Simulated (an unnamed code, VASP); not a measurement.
Given: the input of a run of VASP 6.6.1 on Cu.

Contents of INCAR:

```
SYSTEM = Cu
AGGAC = 1.0
AGGAX = 1.0
ALDAC = 0.0
ALDAX = 1.0
ALGO = Normal
EDIFF = 1E-7
EDIFFG = -0.01
ENCUT = 600
GGA = B5
IBRION = 2
ISIF = 3
ISMEAR = -1
LASPH = .True.
LCHARG = .False.
LREAL = .False.
LWAVE = .False.
NELM = 100
NSW = 60
PREC = Accurate
SIGMA = 0.05
```

File KPOINTS:

```
k-points
0
Gamma
  12 12 4
  0 0 0
```

File POSCAR:

```
Cu
1.0
    2.5307640267      0.0000000000      0.0000000000
   -1.2653820134      2.1917059381      0.0000000000
    0.0000000000      0.0000000000      8.2618150800
Cu
4
Direct
    0.6666666667      0.3333333333      0.7500000000
    0.0000000000      0.0000000000      0.5000000000
    0.3333333333      0.6666666667      0.2500000000
    0.0000000000      0.0000000000      0.0000000000
```

Potentials or basis: VASP PAW PBE potentials, release 64 (Cu).

Run with:

```console
$ cat potpaw_PBE.64/Cu/POTCAR > POTCAR
$ mpirun -np 1 vasp_std > vasp.out
```

**Question.** Translate it to the unnamed code. Potentials there: unnamed-code PAW.

**Answer.** As run (the cutoff follows the program's own potentials):

File input.yaml:

```yaml
crystal:
  lattice:
    - [2.5307640267, 0.0, 0.0]
    - [-1.2653820134, 2.1917059381, 0.0]
    - [0.0, 0.0, 8.26181508]
  atoms:
    - { symbol: Cu, position: [0.6666666667, 0.3333333333, 0.75] }
    - { symbol: Cu, position: [0.0, 0.0, 0.5] }
    - { symbol: Cu, position: [0.3333333333, 0.6666666667, 0.25] }
    - { symbol: Cu, position: [0.0, 0.0, 0.0] }
hamiltonian:
  xc: blyp
  pseudopotentials: { kind: paw }
kpoints:
  mp_grid: { grid: [12, 12, 4] }
scf:
  occupations: { method: fermi_dirac, width: 0.05 }
output:
  forces: true
  stress: true
  eigenvalues: true
relax:
  f_tol: 0.01
  max_steps: 40
  cell: { stress_tol: 0.05 }
```

Potentials or basis: unnamed-code PAW.

Launch:

```bash
$ dft run input.yaml --threads 2 --pin off --max-ram 5632MiB --backend cpu --events-out ev --progress --plain --runs-dir out
```

Both were run:

|  | VASP | unnamed code | unnamed code less VASP |
| --- | --- | --- | --- |
| gap on the k mesh at the Fermi level, each at its own relaxed structure (eV) | none | none | - |
| relaxed volume (Å³/atom) | 12.79 | 12.71 | -0.079 |
| relaxed length of the cell vector where the two differ most in proportion (Å) | 2.632 | 2.626 | -0.0055 |

VASP's potentials were made for PBE, not for BLYP. A gap of «none» marks a metal or a gap that the smearing closes. VASP's potentials hold 44 valence electrons a cell and the unnamed code's 76, so a difference there can come from the potentials and not from the codes.

Noted on the unnamed code's run: the plane-wave basis is chosen anew once the cell has moved, so the energies of steps on either side of that aren't comparable.

Run times:

|  | VASP | unnamed code |
| --- | --- | --- |
| wall time | not given | 34 s |
| run on | 1 core | 2 threads |
| processor | AMD EPYC 9R45 (Zen 5) | Arm Neoverse V2 |
| launch command | `mpirun -np 1 vasp_std > vasp.out` | `dft run input.yaml --threads 2 --pin off --max-ram 5632MiB --backend cpu --events-out ev --progress --plain --runs-dir out` |

Each time is that of a single run on a host shared with other jobs, which can slow it. The unnamed code's time covers its whole relaxation, of 9 steps. The unnamed code was a development build.
